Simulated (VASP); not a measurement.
## AlNi: single point with PBEsol

The system is AlNi.

```
Al Ni
1.0
     2.02133   -2.17295    0.00000
     2.02133    2.17295    0.00000
     0.00000    0.00000    2.86941
Al Ni
1 1
Cartesian
  0.0000 0.0000 0.0000
  2.0213 0.0000 1.4347
```

This cell differs from its parent crystal: strain +0.0750 x Voigt [0, 1, 0, 0, 0, 0].

| Property | Result |
| --- | --- |
| Program | VASP 6.6.1 |
| Task | single point |
| Functional | PBEsol |
| Potentials or basis | VASP PAW PBE potentials, release 64 (Al, Ni) |
| Cutoff | 520 eV |
| k mesh | 20 × 20 × 20 |
| Occupations | gaussian, width 0.15 eV |
| Spin | no spin polarisation |
| Dipole correction | no |
| Further INCAR settings | ALGO = Fast; EDIFF = 1e-06; NBANDS = 14 |

The pressure is -10.0 GPa and the band gap on the k mesh is zero (an odd number of electrons rules out a gap without spin polarisation).

Stress tensor (GPa, compression positive):
```
 -3.51   0.00   0.00
  0.00 -18.01   0.00
  0.00   0.00  -8.40
```

Levels at points of the mesh, in eV from the Fermi level:
| k point | band 3 | band 4 | band 5 | band 6 | band 7 | band 8 | band 9 | band 10 | band 11 | band 12 |
| --- | --- | --- | --- | --- | --- | --- | --- | --- | --- | --- |
| (0.00, 0.00, 0.00) | -2.99 | -1.52 | -1.51 | -1.33 | 4.69 | 5.22 | 6.04 | 7.89 | 8.07 | 12.88 |
| (0.50, 0.00, 0.00) | -2.61 | -2.15 | -2.00 | -1.34 | -0.69 | 7.80 | 9.67 | 9.73 | 10.42 | 10.93 |
| (0.50, 0.50, 0.00) | -3.22 | -2.37 | -1.90 | -1.81 | -1.01 | 0.99 | 2.33 | 12.13 | 14.79 | 14.98 |
| (0.00, 0.00, 0.50) | -2.51 | -2.30 | -2.02 | -1.42 | -0.48 | 8.30 | 9.26 | 9.77 | 10.33 | 10.35 |
| (0.50, 0.00, 0.50) | -2.73 | -2.57 | -2.00 | -1.96 | -0.94 | 1.48 | 2.35 | 11.10 | 13.90 | 14.18 |
| (0.50, 0.50, 0.50) | -3.77 | -0.98 | -0.90 | 1.59 | 1.73 | 2.49 | 3.64 | 3.89 | 3.99 | 4.78 |

Run time: 110 s on 1 thread of Intel(R) Xeon(R) 6975P-C (Granite Rapids), with other jobs on the host, peak memory 0.52 GiB.

Caveat: the cell differs from its parent crystal (strain +0.0750 x Voigt [0, 1, 0, 0, 0, 0]); the stress differs along the axes, from -18 to -4 GPa; the PAW data sets were made with another functional, which shifts forces and pressure a little. Spin polarisation is off, so any magnetic state and its effect on volume and gap are missing.
